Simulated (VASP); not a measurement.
A run of VASP 6.6.1 is set up as follows.

Contents of INCAR:

```
PREC = Accurate ; ENCUT = 520
EDIFF = 1E-7 ; ISMEAR = 0
SIGMA = 0.02 ; LREAL = F
LASPH = T ; NELM = 100
ALGO = Normal ; ISIF = 2
LWAVE = F ; LCHARG = F
GGA = PE ; NBANDS = 26
```

File KPOINTS:

```
regular mesh
0
Gamma
  8 8 8
```

The input POSCAR:

```
CdS
1.0
    0.0000000000      3.6408928934      6.3555629512
    1.9090437160      0.0000000000      6.3555629512
    1.9090437160      3.6408928934      0.0000000000
Cd S
2 2
Direct
    0.5669361522      0.5669361522      0.9330638478
    0.3169361522      0.3169361522      0.6830638478
    0.6830638478      0.6830638478      0.3169361522
    0.9330638478      0.9330638478      0.5669361522
```

Potentials or basis: VASP PAW PBE potentials, release 64 (Cd, S).

Launch:

```bash
$ cat potpaw_PBE.64/Cd/POTCAR potpaw_PBE.64/S/POTCAR > POTCAR
$ mpirun -np 1 vasp_std > vasp.out
```

Problem. Predict the band gap on the k mesh.

Solution. 0.88 eV.

Problem. What does it give for the pressure?

Solution. 4.4 GPa.

Problem. Estimate the largest force.

Solution. 0.003 eV/Å.

Stress tensor (GPa, compression positive):
```
4.41 0.00 0.00
0.00 4.33 0.00
0.00 0.00 4.46
```

Caveat: the cell stands under pressure. A k mesh can miss the band edges.

Timing: the PBE single point behind this (4 atoms in its input) took 3.7 min of wall time on one MPI rank of Intel Xeon 6975P-C (Granite Rapids). The host was shared, so the time is rough.
